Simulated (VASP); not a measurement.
# Rh (P1) in VASP: single point with PBEsol

Aim: the single point of Rh with PBEsol.

Everything below comes from runs of VASP 6.6.1. Logs are shortened: lines on timing, memory, paths and dates and some standing lists are left out, and cuts for length are marked.

## 1. The cell of the first run

The typed cell holds 8 atoms: a = 2.676 Å, b = 2.676 Å, c = 17.488 Å, α = 86.59°, β = 87.56°, γ = 60.00°.

## 2. Single point, PBEsol (the part above a cut slid along it)

INCAR

```
  PREC = Accurate
  ENCUT = 500
  EDIFF = 1E-6
  ISMEAR = 0
  SIGMA = 0.15
  LREAL = F
  LASPH = T
  NELM = 120
  ALGO = Normal
  ISIF = 2
  LWAVE = F
  LCHARG = F
  GGA = PS
  NBANDS = 70
  GGA_COMPAT = F
  KPAR = 4
```

KPOINTS

```
regular mesh
0
Gamma
  16 16 3
```

POSCAR

```
Rh
1.0
   -2.6755648902      0.0000000000      0.0000000000
   -1.3377824451     -2.3171071644      0.0000000000
   -0.7432124695     -0.7723690548     17.4550219417
Rh
8
Direct
   -0.0625000000      0.8125000000      0.5625000000
   -0.0069444444      0.9791666667      0.0625000000
    0.2569444444      0.1041666667      0.6875000000
    0.3125000000      0.2708333333      0.1875000000
   -0.0902777778     -0.2708333333      0.8125000000
   -0.0347222222     -0.1041666667      0.3125000000
    0.5625000000      0.3541666667      0.9375000000
    0.6180555556      0.5208333333      0.4375000000
```

Potentials or basis: VASP PAW PBE potentials, release 64 (Rh_pv).

Started as:

```console
$ cat potpaw_PBE.64/Rh_pv/POTCAR > POTCAR
$ mpirun -np 4 vasp_std > vasp.out
```

OUTCAR:

```text
PREC = Accurate
   ENCUT = 500
   EDIFF = 1E-6
   ISMEAR = 0
   LREAL = F
   LASPH = T
   NELM = 120
   ISIF = 2
   GGA = PS

 ion  position               nearest neighbor table
   1  0.938  0.812  0.562-   8 2.67   3 2.67   8 2.67   3 2.67   8 2.67   3 2.67
   2  0.993  0.979  0.062-   7 2.43   4 2.67   4 2.67   4 2.67   7 2.74   7 3.02
   3  0.257  0.104  0.688-   1 2.67   5 2.67   1 2.67   5 2.67   5 2.67   1 2.67
   4  0.312  0.271  0.188-   2 2.67   6 2.67   6 2.67   6 2.67   2 2.67   2 2.67
   5  0.910  0.729  0.812-   3 2.67   7 2.67   7 2.67   3 2.67   7 2.67   3 2.67
   6  0.965  0.896  0.312-   8 2.67   4 2.67   8 2.67   4 2.67   4 2.67   8 2.67
   7  0.562  0.354  0.938-   2 2.43   5 2.67   5 2.67   5 2.67   2 2.74   2 3.02
   8  0.618  0.521  0.438-   1 2.67   6 2.67   1 2.67   6 2.67   6 2.67   1 2.67

  LATTYP: Found a triclinic cell.
 ALAT       =     2.6755648902
 B/A-ratio  =     1.0000000000
 C/A-ratio  =     6.5953828858
 COS(alpha) =     0.0168468022
 COS(beta)  =     0.1347744178
 COS(gamma) =     0.5000000000

  Lattice vectors:

 A1 = (   1.3377824451,  -2.3171071644,   0.0000000000)
 A2 = (  -1.3377824451,  -2.3171071644,   0.0000000000)
 A3 = (   2.0809949146,  -1.5447381096, -17.4550219417)

Analysis of symmetry for initial positions (statically):
=====================================================================
 Subroutine PRICEL returns:
 Original cell was already a primitive cell.

 Routine SETGRP: Setting up the symmetry group for a
 triclinic supercell.

 Subroutine GETGRP returns: Found  1 space group operations
 (whereof  1 operations were pure point group operations)
 out of a pool of  2 trial point group operations.

The static configuration has the point symmetry C_1 .

Analysis of symmetry for dynamics (positions and initial velocities):
=====================================================================
 Subroutine PRICEL returns:
 Original cell was already a primitive cell.

 Routine SETGRP: Setting up the symmetry group for a
 triclinic supercell.

 Subroutine GETGRP returns: Found  1 space group operations
 (whereof  1 operations were pure point group operations)
 out of a pool of  2 trial point group operations.

The dynamic configuration has the point symmetry C_1 .

 Subroutine INISYM returns: Found  1 space group operations
 (whereof  1 operations are pure point group operations),
 and found     1 'primitive' translations

----------------------------------------------------------------------------------------

                                     Primitive cell

  volume of cell :     108.2136

  direct lattice vectors                    reciprocal lattice vectors
    -2.675564890  0.000000000  0.000000000    -0.373752849  0.215786308 -0.006365567
    -1.337782445 -2.317107164  0.000000000     0.000000000 -0.431572616 -0.019096701
    -0.743212469 -0.772369055 17.455021942     0.000000000  0.000000000  0.057290103

  length of vectors
     2.675564890  2.675564890 17.487901810     0.431619558  0.431994915  0.057290103

  position of ions in fractional coordinates (direct lattice)
     0.937500000  0.812500000  0.562500000
     0.993055556  0.979166667  0.062500000
     0.256944444  0.104166667  0.687500000
     0.312500000  0.270833333  0.187500000
     0.909722222  0.729166667  0.812500000
     0.965277778  0.895833333  0.312500000
     0.562500000  0.354166667  0.937500000
     0.618055556  0.520833333  0.437500000

  ion indices of the primitive-cell ions
   primitive index   ion index
                 1           1
                 2           2
                 3           3
                 4           4
                 5           5
                 6           6
                 7           7
                 8           8

----------------------------------------------------------------------------------------

 KPOINTS: regular mesh

Automatic generation of k-mesh.
 Grid dimensions read from file:
 generate k-points for:   16   16    3

 Generating k-lattice:

  Cartesian coordinates                     Fractional coordinates (reciprocal lattice)
    -0.023359553  0.013486644 -0.000397848     0.062500000  0.000000000  0.000000000
     0.000000000 -0.026973288 -0.001193544     0.000000000  0.062500000  0.000000000
     0.000000000  0.000000000  0.019096701     0.000000000  0.000000000  0.333333333

  Length of vectors
     0.026976222  0.026999682  0.019096701

  Shift w.r.t. Gamma in fractional coordinates (k-lattice)
     0.000000000  0.000000000  0.000000000

 Subroutine IBZKPT returns following result:
 ===========================================

 Found    386 irreducible k-points:

 Following reciprocal coordinates:
            Coordinates               Weight
  0.000000  0.000000  0.000000      1.000000
  0.062500  0.000000 -0.000000      2.000000
  0.125000  0.000000 -0.000000      2.000000
  0.187500 -0.000000 -0.000000      2.000000
  0.250000  0.000000 -0.000000      2.000000
  0.312500  0.000000  0.000000      2.000000
[... 16 lines left out ...]
 -0.187500  0.062500 -0.000000      2.000000
 -0.125000  0.062500  0.000000      2.000000
 [... further k-points ...]
   k-points           NKPTS =    386   k-points in BZ     NKDIM =    386   number of bands    NBANDS=     70
   number of dos      NEDOS =    301   number of ions     NIONS =      8
   total plane-waves  NPLWV =  51200
   dimension x,y,z NGX =    20 NGY =   20 NGZ =  128
   dimension x,y,z NGXF=    40 NGYF=   40 NGZF=  256
   ions per type =               8
   NGX,Y,Z   is equivalent  to a cutoff of  12.43, 12.43, 12.17 a.u.
   NGXF,Y,Z  is equivalent  to a cutoff of  24.85, 24.85, 24.34 a.u.
 SYSTEM =  unknown system
   PREC   = accura    normal or accurate (medium, high low for compatibility)
   ISTART =      0    job   : 0-new  1-cont  2-samecut
   ICHARG =      2    charge: 1-file 2-atom 10-const
   ISPIN  =      1    spin polarized calculation?
   LNONCOLLINEAR =      F non collinear calculations
   LSORBIT =      F    spin-orbit coupling
   LASPH  =      T    aspherical Exc in radial PAW
   ENCUT  =  500.0 eV  36.75 Ry    6.06 a.u.   4.88  4.88 31.88*2*pi/ulx,y,z
   NELM   =    120;   NELMIN=  2; NELMDL= -5     # of ELM steps
   EDIFF  = 0.1E-05   stopping-criterion for ELM
   LREAL  =      F    real-space projection
   EDIFFG = 0.1E-04   stopping-criterion for IOM
   NSW    =      0    number of steps for IOM
   IBRION =     -1    ionic relax: 0-MD 1-quasi-New 2-CG
   NFREE  =      0    steps in history (QN), initial steepest desc. (CG)
   ISIF   =      2    stress and relaxation
   ISYM   =      2    0-nonsym 1-usesym 2-fastsym
   POTIM  = 0.5000    time-step for ionic-motion
   TEBEG  =    0.0;   TEEND  =   0.0 temperature during run
   PSTRESS=    0.0 pullay stress
   NELECT =     120.0000    total number of electrons
   NUPDOWN=      -1.0000    fix difference up-down
   EMIN   =  10.00;   EMAX   =-10.00  energy-range for DOS
   EFERMI =   0.00;   METHOD = LEGACY
   ISMEAR =     0;   SIGMA  =   0.15  broadening in eV -4-tet -1-fermi 0-gaus
   EFERMI_NEDOS =   21; number of points for ismear=-14 and -15
   IALGO  =     38    algorithm
   IMIX   =      4    mixing-type and parameters
     AMIX     =   0.40;   BMIX     =  1.00
     AMIX_MAG =   1.60;   BMIX_MAG =  1.00
  volume/ion in A,a.u.               =      13.53        91.28
  Fermi-wavevector in a.u.,A,eV,Ry     =   1.694499  3.202138 39.066761  2.871326
  Thomas-Fermi vector in A             =   2.775713
   LORBIT       =      0    0 simple, 1 ext, 2 COOP (PROOUT), +10 PAW based schemes
   GGA     = PS    functional components
   LHFCALC =     F    Hartree Fock is set to
   AEXX    =    0.0000 exact exchange contribution
   IVDW    =     0    specifies the selected vdW correction
   LEPSILON=     F    determine dielectric tensor
   LRPA    =     F    only Hartree local field effects (RPA)
 non-spin polarized calculation
 Gauss-broadening in eV      SIGMA  =   0.15
  energy-cutoff  :      500.00
  volume of cell :      108.21
 maximum number of plane-waves:      2792
   NGX =  9   NGY =  9   NGZ = 63

 number of electron     120.0000026 magnetization

 Free energy of the ion-electron system (eV)
  ---------------------------------------------------
  ext. energy  EPLUGINS =         0.00000000
  ---------------------------------------------------
  free energy    TOTEN  =       -64.72115860 eV

  energy without entropy =      -64.58980543  energy(sigma->0) =      -64.65548202

 E-fermi :  12.0810     XC(G=0): -14.3195

 val. band max:       12.0807296491   @ k =  -0.3125   0.2500  -0.0000
 cond. band min:      12.0813305530   @ k =   0.1250   0.0000  -0.0000
 fundamental gap:      0.0006009039
 Fermi energy:        12.0809691632

 k-point     1 :       0.0000    0.0000    0.0000
  band No.  band energies     occupation
      1     -35.1124      2.00000
      2     -35.0030      2.00000
      3     -34.9778      2.00000
      4     -34.7279      2.00000
      5     -34.6898      2.00000
      6     -34.4470      2.00000
[... 62 lines left out ...]
     69      12.3433      0.01338
     70      12.4253      0.00117

 k-point     2 :       0.0625    0.0000   -0.0000
  band No.  band energies     occupation
      1     -35.1035      2.00000
      2     -34.9975      2.00000
      3     -34.9712      2.00000
      4     -34.7310      2.00000
      5     -34.6920      2.00000
      6     -34.4589      2.00000
[... 62 lines left out ...]
     69      12.4468      0.00056
     70      12.7193      0.00000

 k-point     3 :       0.1250    0.0000   -0.0000
  band No.  band energies     occupation
      1     -35.0783      2.00000
      2     -34.9823      2.00000
      3     -34.9526      2.00000
      4     -34.7430      2.00000
      5     -34.7020      2.00000
      6     -34.5084      2.00000
[... 1522 lines left out ...]
     69      12.9355      0.00000
     70      15.2649      0.00000

 k-point    24 :      -0.1250    0.0625    0.0000
  band No.  band energies     occupation
      1     -35.0548      2.00000
      2     -34.9713      2.00000
      3     -34.9334      2.00000
      4     -34.7637      2.00000
      5     -34.7146      2.00000
      6     -34.5595      2.00000
[... 62 lines left out ...]
     69      12.6589      0.00000
     70      14.3322      0.00000

 [... further k-points ...]

------------------------ aborting loop because EDIFF is reached ----------------------------------------

  FORCE on cell =-STRESS in cart. coord.  units (eV):
  Direction    XX          YY          ZZ          XY          YZ          ZX
  --------------------------------------------------------------------------------------
  -------------------------------------------------------------------------------------
  Total        0.4436443      0.2068990      1.9732308     -0.4131248      1.3054399     -1.6301952
  in kB        6.5684590      3.0632813     29.2150389     -6.1165959     19.3279350    -24.1361604
  external PRESSURE =      12.9489264 kB  Pullay stress =       0.0000000 kB

 VOLUME and BASIS-vectors are now :
 -----------------------------------------------------------------------------
  energy-cutoff  :      500.00
  volume of cell :      108.21
      direct lattice vectors                 reciprocal lattice vectors
    -2.675564890  0.000000000  0.000000000    -0.373752849  0.215786308 -0.006365567
    -1.337782445 -2.317107164  0.000000000     0.000000000 -0.431572616 -0.019096701
    -0.743212469 -0.772369055 17.455021942     0.000000000  0.000000000  0.057290103

 POSITION                                       TOTAL-FORCE (eV/Angst)
 -----------------------------------------------------------------------------------
     -4.01335     -2.31711      9.81845         0.020572      0.000914      0.000183
     -4.01335     -2.31711      1.09094        -0.741373      0.437088      0.965103
     -1.33778     -0.77237     12.00033         0.050618     -0.003283     -0.019446
     -1.33778     -0.77237      3.27282         0.021397      0.090765      0.116309
     -4.01335     -2.31711     14.18221         0.069208     -0.017531      0.084425
     -4.01335     -2.31711      5.45469         0.013858     -0.022263     -0.069632
     -2.67556     -1.54474     16.36408         0.556753     -0.490383     -1.070698
     -2.67556     -1.54474      7.63657         0.008967      0.004693     -0.006245
 -----------------------------------------------------------------------------------
    total drift:                               -0.000024      0.000033     -0.000085

  FREE ENERGIE OF THE ION-ELECTRON SYSTEM (eV)
  ---------------------------------------------------
  free  energy   TOTEN  =       -64.7211586040 eV

  energy  without entropy=      -64.5898054262  energy(sigma->0) =      -64.65548202
```

It took 11 min on 4 MPI ranks of AMD EPYC 9R45 (Zen 5), shared host; peak memory 1.5 GiB.

What came out:

```yaml
Free_energy: -64.7212 eV
Pressure: 1.3 GPa
Largest_force: 1.303 eV/Å
Band_gap_on_the_k_mesh: zero (bands 60 and 61 overlap by 2.02 eV)
```

Forces on the atoms (eV/Å):
```
Rh   0.021  0.001  0.000
Rh  -0.741  0.437  0.965
Rh   0.051 -0.003 -0.019
Rh   0.021  0.091  0.116
Rh   0.069 -0.018  0.084
Rh   0.014 -0.022 -0.070
Rh   0.557 -0.490 -1.071
Rh   0.009  0.005 -0.006
```

Caveat: the cell differs from its parent crystal (the part above a cut slid along it); the PAW data sets were made with another functional, which shifts forces and pressure a little.
